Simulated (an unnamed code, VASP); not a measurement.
**BaZrO3: VASP beside the unnamed code**

The input INCAR:

```
PREC     = Accurate       # precision mode
ENCUT    = 1340           # plane-wave cutoff, eV
EDIFF    = 1E-6           # SCF threshold, eV
ISMEAR   = 0              # smearing method
SIGMA    = 0.01           # smearing width, eV
LREAL    = False          # projectors in reciprocal space
LASPH    = True           # aspherical terms in the spheres
NELM     = 120            # most SCF steps
ALGO     = Normal         # electronic algorithm
ISIF     = 2              # what is computed and relaxed
LWAVE    = False          # write WAVECAR
LCHARG   = False          # write CHGCAR
GGA      = PE             # functional
NBANDS   = 28             # bands
GGA_COMPAT= False
```

KPOINTS

```
Automatic mesh
0
Gamma
  6 6 6
```

Contents of POSCAR:

```
BaZrO3
1.0
    4.2259807445      0.0000000000      0.0000000000
    0.0000000000      4.2259807445      0.0000000000
    0.0000000000      0.0000000000      4.2259807445
Ba Zr O
1 1 3
Direct
    0.0000000000      0.0000000000      0.0000000000
    0.5000000000      0.5000000000      0.5000000000
    0.0000000000      0.5000000000      0.5000000000
    0.5000000000      0.0000000000      0.5000000000
    0.5000000000      0.5000000000      0.0000000000
```

Input for the unnamed code:

```yaml
crystal:
  lattice:
    - [4.225980744464325, 0.0, 0.0]
    - [0.0, 4.225980744464325, 0.0]
    - [0.0, 0.0, 4.225980744464325]
  atoms:
    - { symbol: Ba, position: [0.0, 0.0, 0.0] }
    - { symbol: Zr, position: [0.5, 0.5, 0.5] }
    - { symbol: O, position: [0.0, 0.5, 0.5] }
    - { symbol: O, position: [0.5, 0.0, 0.5] }
    - { symbol: O, position: [0.5, 0.5, 0.0] }
basis:
  ecutwfc: 571.4391111657479
kpoints:
  mp_grid:
    grid: [6, 6, 6]
hamiltonian:
  xc: pbe
scf:
  occupations:
    method: fixed
output:
  stress: true
```

Alike in both runs: task single point; functional PBE; k mesh 6 × 6 × 6; no spin polarisation.

|  | VASP | unnamed code |
| --- | --- | --- |
| version | VASP 6.6.1 | unnamed code |
| potentials or method | VASP PAW PBE potentials, release 64 (Ba_sv, Zr_sv, O_h), cutoff 1340 eV | plane waves, PAW |
| occupations | gaussian, width 0.01 eV | fixed |
| valence electrons in the cell | 40 | 40 |

|  | VASP | unnamed code | unnamed code less VASP |
| --- | --- | --- | --- |
| pressure (GPa) | 1.0 | 0.1 | -0.85 |

Spin-orbit coupling is off throughout.
